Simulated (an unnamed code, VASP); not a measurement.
## Two plane-wave programs on Lu

The input INCAR:

```
PREC = Accurate
ENCUT = 520
EDIFF = 1E-6
ISMEAR = -1
SIGMA = 0.1
LREAL = F
LASPH = T
NELM = 100
ALGO = Normal
ISIF = 2
LWAVE = F
LCHARG = T
GGA = B5
ALDAX = 1.0
AGGAX = 1.0
AGGAC = 1.0
ALDAC = 0.0
LELF = T
LVHAR = T
NBANDS = 44
```

File KPOINTS:

```
regular mesh
0
Gamma
  8 8 10
```

POSCAR

```
Lu
1.0
    5.5433346384      0.0000000000      0.0000000000
   -2.7716673192      4.8006686186      0.0000000000
    0.0000000000      0.0000000000      3.4853896792
Lu
3
Direct
    1.0000000000      1.0000000000      0.0000000000
    0.3333333333      0.6666666667      0.5000000000
    0.6666666667      0.3333333333      0.5000000000
```

Input for the unnamed code:

```yaml
crystal:
  lattice:
    - [5.5433346384, 0.0, 0.0]
    - [-2.7716673192, 4.8006686186, 0.0]
    - [0.0, 0.0, 3.4853896792]
  atoms:
    - { symbol: Lu, position: [1.0, 1.0, 0.0] }
    - { symbol: Lu, position: [0.3333333333, 0.6666666667, 0.5] }
    - { symbol: Lu, position: [0.6666666667, 0.3333333333, 0.5] }
hamiltonian:
  xc: blyp
  pseudopotentials:
    kind: paw
    paw:
      Lu: "pseudopotentials/Lu.paw"
basis:
  ecutwfc: 420
  fft_grid_basis: typed
kpoints:
  mp_grid: { grid: [8, 8, 10], shift: [0, 0, 0] }
magnetization:
  spin_polarized: false
scf:
  occupations: { method: fermi_dirac, width: 0.1 }
  lower_state_search: "off"
output:
  stress: true
```

Alike in both runs: task single point; functional BLYP; k mesh 8 × 8 × 10; occupations fermi-dirac, width 0.1 eV; no spin polarisation.

```csv
,VASP,unnamed code
version,VASP 6.6.1,unnamed code
potentials or method,"VASP PAW PBE potentials, release 64 (Lu)","plane waves (420 eV) with PAW, scalar-relativistic"
plane-wave cutoff (eV),520,420
valence electrons in the cell,75,75
```

```csv
,VASP,unnamed code,unnamed code less VASP
pressure (GPa),-1.3,-1.5,-0.20
"traceless stress, the component that is largest in VASP (GPa)",0.05,0.07,+0.026
```

VASP's potentials were made for PBE, not for BLYP. The functional is the same, so the differences come from potentials, cutoffs and numerics.

Neither program's run includes spin-orbit coupling.

How long it took:

- unnamed code: 10 s of wall time on 2 threads of an Arm Neoverse V1.

Each time is that of a single run on a shared host, so it is rough. A run may also have computed things that aren't shown. The unnamed code was a development build. These times show the scale of the cost.
